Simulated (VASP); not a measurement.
# Li (Im-3m) in VASP: further runs, part 2 of 2

VASP 6.6.1. Earlier steps stand in the parts before.

## (3) Single point, RPBE

This run uses another cell than the first one, of 21.05 Å³/atom.

Contents of INCAR:

```
SYSTEM = Li
ALGO = Normal
EDIFF = 1E-6
ENCUT = 750
GGA = RP
GGA_COMPAT = .False.
ISIF = 2
ISMEAR = -1
LASPH = .True.
LCHARG = .True.
LELF = .True.
LREAL = .False.
LVHAR = .True.
LWAVE = .False.
NBANDS = 8
NELM = 120
PREC = Accurate
SIGMA = 0.1
```

Contents of KPOINTS:

```
k-points
0
Gamma
  11 11 11
  0 0 0
```

Contents of POSCAR:

```
Li
1.0
   -1.7393737086      1.7393737086      1.7393737086
    1.7393737086     -1.7393737086      1.7393737086
    1.7393737086      1.7393737086     -1.7393737086
Li
1
Direct
    0.0000000000      0.0000000000      0.0000000000
```

Potentials or basis: VASP PAW PBE potentials, release 64 (Li_sv).

Command:

```console
cat potpaw_PBE.64/Li_sv/POTCAR > POTCAR
mpirun -np 1 vasp_std > vasp.out
```

OUTCAR:

```text
SYSTEM = Li
   EDIFF = 1E-6
   ENCUT = 750
   GGA = RP
   ISIF = 2
   ISMEAR = -1
   LASPH = .True.
   LREAL = .False.
   NELM = 120
   PREC = Accurate

 ion  position               nearest neighbor table
   1  0.000  0.000  0.000-

  LATTYP: Found a body centered cubic cell.
 ALAT       =     3.4787474172

  Lattice vectors:

 A1 = (  -1.7393737086,   1.7393737086,   1.7393737086)
 A2 = (   1.7393737086,  -1.7393737086,   1.7393737086)
 A3 = (   1.7393737086,   1.7393737086,  -1.7393737086)

Analysis of symmetry for initial positions (statically):
=====================================================================
 Subroutine PRICEL returns:
 Original cell was already a primitive cell.

 Routine SETGRP: Setting up the symmetry group for a
 body centered cubic supercell.

 Subroutine GETGRP returns: Found 48 space group operations
 (whereof 48 operations were pure point group operations)
 out of a pool of 48 trial point group operations.

The static configuration has the point symmetry O_h .

Analysis of symmetry for dynamics (positions and initial velocities):
=====================================================================
 Subroutine PRICEL returns:
 Original cell was already a primitive cell.

 Routine SETGRP: Setting up the symmetry group for a
 body centered cubic supercell.

 Subroutine GETGRP returns: Found 48 space group operations
 (whereof 48 operations were pure point group operations)
 out of a pool of 48 trial point group operations.

The dynamic configuration has the point symmetry O_h .

 Subroutine INISYM returns: Found 48 space group operations
 (whereof 48 operations are pure point group operations),
 and found     1 'primitive' translations

----------------------------------------------------------------------------------------

                                     Primitive cell

  volume of cell :      21.0494

  direct lattice vectors                    reciprocal lattice vectors
    -1.739373709  1.739373709  1.739373709     0.000000000  0.287459789  0.287459789
     1.739373709 -1.739373709  1.739373709     0.287459789  0.000000000  0.287459789
     1.739373709  1.739373709 -1.739373709     0.287459789  0.287459789  0.000000000

  length of vectors
     3.012683637  3.012683637  3.012683637     0.406529533  0.406529533  0.406529533

  position of ions in fractional coordinates (direct lattice)
     0.000000000  0.000000000  0.000000000

  ion indices of the primitive-cell ions
   primitive index   ion index
                 1           1

----------------------------------------------------------------------------------------

 KPOINTS: k-points

Automatic generation of k-mesh.
 Grid dimensions read from file:
 generate k-points for:   11   11   11

 Generating k-lattice:

  Cartesian coordinates                     Fractional coordinates (reciprocal lattice)
     0.000000000  0.026132708  0.026132708     0.090909091  0.000000000  0.000000000
     0.026132708  0.000000000  0.026132708     0.000000000  0.090909091  0.000000000
     0.026132708  0.026132708  0.000000000     0.000000000  0.000000000  0.090909091

  Length of vectors
     0.036957230  0.036957230  0.036957230

  Shift w.r.t. Gamma in fractional coordinates (k-lattice)
     0.000000000  0.000000000  0.000000000

 Subroutine IBZKPT returns following result:
 ===========================================

 Found     56 irreducible k-points:

 Following reciprocal coordinates:
            Coordinates               Weight
  0.000000  0.000000  0.000000      1.000000
  0.090909  0.000000  0.000000     12.000000
  0.181818  0.000000  0.000000     12.000000
  0.272727  0.000000  0.000000     12.000000
  0.363636  0.000000  0.000000     12.000000
  0.454545  0.000000  0.000000     12.000000
[... 16 lines left out ...]
  0.272727  0.181818  0.090909     48.000000
  0.363636  0.181818  0.090909     24.000000
 [... further k-points ...]
   k-points           NKPTS =     56   k-points in BZ     NKDIM =     56   number of bands    NBANDS=      8
   number of dos      NEDOS =    301   number of ions     NIONS =      1
   total plane-waves  NPLWV =  21952
   dimension x,y,z NGX =    28 NGY =   28 NGZ =   28
   dimension x,y,z NGXF=    56 NGYF=   56 NGZF=   56
   ions per type =               1
   NGX,Y,Z   is equivalent  to a cutoff of  15.45, 15.45, 15.45 a.u.
   NGXF,Y,Z  is equivalent  to a cutoff of  30.90, 30.90, 30.90 a.u.
 SYSTEM =  Li
   PREC   = accura    normal or accurate (medium, high low for compatibility)
   ISTART =      0    job   : 0-new  1-cont  2-samecut
   ICHARG =      2    charge: 1-file 2-atom 10-const
   ISPIN  =      1    spin polarized calculation?
   LNONCOLLINEAR =      F non collinear calculations
   LSORBIT =      F    spin-orbit coupling
   LASPH  =      T    aspherical Exc in radial PAW
   ENCUT  =  750.0 eV  55.12 Ry    7.42 a.u.   6.73  6.73  6.73*2*pi/ulx,y,z
   NELM   =    120;   NELMIN=  2; NELMDL= -5     # of ELM steps
   EDIFF  = 0.1E-05   stopping-criterion for ELM
   LREAL  =      F    real-space projection
   EDIFFG = 0.1E-04   stopping-criterion for IOM
   NSW    =      0    number of steps for IOM
   IBRION =     -1    ionic relax: 0-MD 1-quasi-New 2-CG
   NFREE  =      0    steps in history (QN), initial steepest desc. (CG)
   ISIF   =      2    stress and relaxation
   ISYM   =      2    0-nonsym 1-usesym 2-fastsym
   POTIM  = 0.5000    time-step for ionic-motion
   TEBEG  =    0.0;   TEEND  =   0.0 temperature during run
   PSTRESS=    0.0 pullay stress
   NELECT =       3.0000    total number of electrons
   NUPDOWN=      -1.0000    fix difference up-down
   EMIN   =  10.00;   EMAX   =-10.00  energy-range for DOS
   EFERMI =   0.00;   METHOD = LEGACY
   ISMEAR =    -1;   SIGMA  =   0.10  broadening in eV -4-tet -1-fermi 0-gaus
   EFERMI_NEDOS =   21; number of points for ismear=-14 and -15
   IALGO  =     38    algorithm
   IMIX   =      4    mixing-type and parameters
     AMIX     =   0.40;   BMIX     =  1.00
     AMIX_MAG =   1.60;   BMIX_MAG =  1.00
  volume/ion in A,a.u.               =      21.05       142.05
  Fermi-wavevector in a.u.,A,eV,Ry     =   0.855137  1.615975  9.949386  0.731259
  Thomas-Fermi vector in A             =   1.971840
   LORBIT       =      0    0 simple, 1 ext, 2 COOP (PROOUT), +10 PAW based schemes
   GGA     = RP    functional components
   LHFCALC =     F    Hartree Fock is set to
   AEXX    =    0.0000 exact exchange contribution
   IVDW    =     0    specifies the selected vdW correction
   LEPSILON=     F    determine dielectric tensor
   LRPA    =     F    only Hartree local field effects (RPA)
 non-spin polarized calculation
  energy-cutoff  :      750.00
  volume of cell :       21.05
 maximum number of plane-waves:      1000
   NGX = 13   NGY = 13   NGZ = 13

 number of electron       3.0000002 magnetization

 Free energy of the ion-electron system (eV)
  ---------------------------------------------------
  ext. energy  EPLUGINS =         0.00000000
  ---------------------------------------------------
  free energy    TOTEN  =        -1.82311778 eV

  energy without entropy =       -1.80910293  energy(sigma->0) =       -1.81611036

 E-fermi :   0.6044     XC(G=0):  -6.9196

 val. band max:        0.5987797421   @ k =   0.4545   0.0000   0.0000
 cond. band min:       0.7666289804   @ k =   0.1818   0.1818   0.1818
 fundamental gap:      0.1678492384
 Fermi energy:         0.6044176137

 k-point     1 :       0.0000    0.0000    0.0000
  band No.  band energies     occupation
      1     -46.1994      2.00000
      2      -2.9499      2.00000
      3      15.0356      0.00000
      4      15.0357      0.00000
      5      15.0357      0.00000
      6      19.4798      0.00000
      7      19.4798      0.00000
      8      19.4798      0.00000
[... 243 lines left out ...]
 k-point    24 :       0.3636    0.1818    0.0909
  band No.  band energies     occupation
      1     -46.1825      2.00000
      2       1.8036      0.00001
      3       3.7729      0.00000
      4       7.1834      0.00000
      5       9.6912      0.00000
      6      19.6817      0.00000
      7      20.6547      0.00000
      8      23.9270      0.00000

 [... further k-points ...]

------------------------ aborting loop because EDIFF is reached ----------------------------------------

  FORCE on cell =-STRESS in cart. coord.  units (eV):
  Direction    XX          YY          ZZ          XY          YZ          ZX
  --------------------------------------------------------------------------------------
  -------------------------------------------------------------------------------------
  Total       -0.0237093     -0.0237093     -0.0237093     -0.0000000     -0.0000000      0.0000000
  in kB       -1.8046417     -1.8046417     -1.8046417     -0.0000000     -0.0000000      0.0000000
  external PRESSURE =      -1.8046417 kB  Pullay stress =       0.0000000 kB

 VOLUME and BASIS-vectors are now :
 -----------------------------------------------------------------------------
  energy-cutoff  :      750.00
  volume of cell :       21.05
      direct lattice vectors                 reciprocal lattice vectors
    -1.739373709  1.739373709  1.739373709     0.000000000  0.287459789  0.287459789
     1.739373709 -1.739373709  1.739373709     0.287459789  0.000000000  0.287459789
     1.739373709  1.739373709 -1.739373709     0.287459789  0.287459789  0.000000000

 POSITION                                       TOTAL-FORCE (eV/Angst)
 -----------------------------------------------------------------------------------
      0.00000      0.00000      0.00000         0.000000     -0.000000      0.000000
 -----------------------------------------------------------------------------------
    total drift:                               -0.000000     -0.000000     -0.000000

  FREE ENERGIE OF THE ION-ELECTRON SYSTEM (eV)
  ---------------------------------------------------
  free  energy   TOTEN  =        -1.8231177768 eV

  energy  without entropy=       -1.8091029333  energy(sigma->0) =       -1.81611036
```

OSZICAR:

```text
N       E                     dE             d eps       ncg     rms          rms(c)
DAV:   1     0.578028417981E+00    0.57803E+00   -0.86345E+02   896   0.332E+02
DAV:   2    -0.178830922240E+01   -0.23663E+01   -0.23089E+01  1304   0.389E+01
DAV:   3    -0.182459749633E+01   -0.36288E-01   -0.36108E-01  1048   0.422E+00
DAV:   4    -0.182524221581E+01   -0.64472E-03   -0.64469E-03  1312   0.438E-01
DAV:   5    -0.182524599058E+01   -0.37748E-05   -0.37748E-05  1064   0.242E-02    0.210E-01
DAV:   6    -0.182395880706E+01    0.12872E-02   -0.18353E-04  1368   0.911E-02    0.125E-01
DAV:   7    -0.182312119308E+01    0.83761E-03   -0.59849E-04  1216   0.148E-01    0.218E-02
DAV:   8    -0.182311870709E+01    0.24860E-05   -0.57014E-06  1056   0.183E-02    0.145E-03
DAV:   9    -0.182311777682E+01    0.93027E-06   -0.51097E-07   992   0.576E-03
   1 F= -.18231178E+01 E0= -.18161104E+01  d E =-.140148E-01
```

stdout:

```text
POSCAR found type information on POSCAR Li
 POSCAR found :  1 types and       1 ions
 scaLAPACK will be used
 -----------------------------------------------------------------------------
|                                                                             |
|                                                                             |
|     You enforced a specific xc type in the INCAR file but a different       |
|     I HOPE YOU KNOW WHAT YOU ARE DOING!                                     |
|                                                                             |
 -----------------------------------------------------------------------------

 LDA part: xc-table for (Slater+PW92), standard interpolation
 POSCAR, INCAR and KPOINTS ok, starting setup
 FFT: planning ... GRIDC
 FFT: planning ... GRID_SOFT
 FFT: planning ... GRID
 WAVECAR not read
 entering main loop
```

Run time: 12 s. Hardware: 1 thread of Intel Xeon 8481C, shared host; peak memory 0.15 GiB.

Results:

```
Free energy            : -1.8231 eV
Pressure               : -0.2 GPa
Band gap on the k mesh : zero (an odd number of electrons rules out a gap without spin polarisation)
```

Levels at points of the mesh, in eV from the Fermi level:
```tsv
k point	band 1	band 2	band 3	band 4	band 5	band 6
(0.00, 0.00, 0.00)	-46.80	-3.55	14.43	14.43	14.43	18.88
```

Caveat: the PAW data sets were made with another functional, which shifts forces and pressure a little.

The gap in the log of VASP goes by the Fermi energy; the results here count the filled bands.